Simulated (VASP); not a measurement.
CuCl, 4 atoms in the cell. Symmetry: F-43m, No. 216, cubic system. Conventional cell: a = 5.406 Å, b = 5.406 Å, c = 5.406 Å, α = 90.00°, β = 90.00°, γ = 90.00°. Cu (site symmetry -43m) has 4 Cl at 2.34 Å within 3.1 Å. Cl (site symmetry -43m) has 4 Cu at 2.34 Å within 3.1 Å. 

| Quantity | Value |
| --- | --- |
| Program | VASP 6.6.1 |
| Task | single point |
| Functional | PBE |
| Potentials or basis | VASP PAW PBE potentials, release 64 (Cu, Cl) |
| Cutoff | 600 eV |
| k mesh | 7 × 7 × 4 |
| Occupations | fermi-dirac, width 0.05 eV |
| Spin | collinear spin |
| Starting moments | [1.0, 1.0, 0.0, 0.0] μB |
| Hubbard terms | Cu d U = 2.6 eV |
| Dipole correction | no |
| Further INCAR settings | ALGO = Normal; EDIFF = 1e-06; NBANDS = 30; ISYM = 0 |

Potentials or basis: VASP PAW PBE potentials, release 64 (Cu, Cl).

The run is started by

```sh
$ cat potpaw_PBE.64/Cu/POTCAR potpaw_PBE.64/Cl/POTCAR > POTCAR
$ mpirun -np 1 vasp_std > vasp.out
```

Hardware: 1 thread of Intel(R) Xeon(R) Platinum 8488C (Sapphire Rapids) (shared host).

Task: How long does it take, and how much memory?

Result: Run time: 10 min on 1 thread of Intel(R) Xeon(R) Platinum 8488C (Sapphire Rapids), on a shared host, peak memory 0.56 GiB. Counts: scf iterations 15, k points 99.
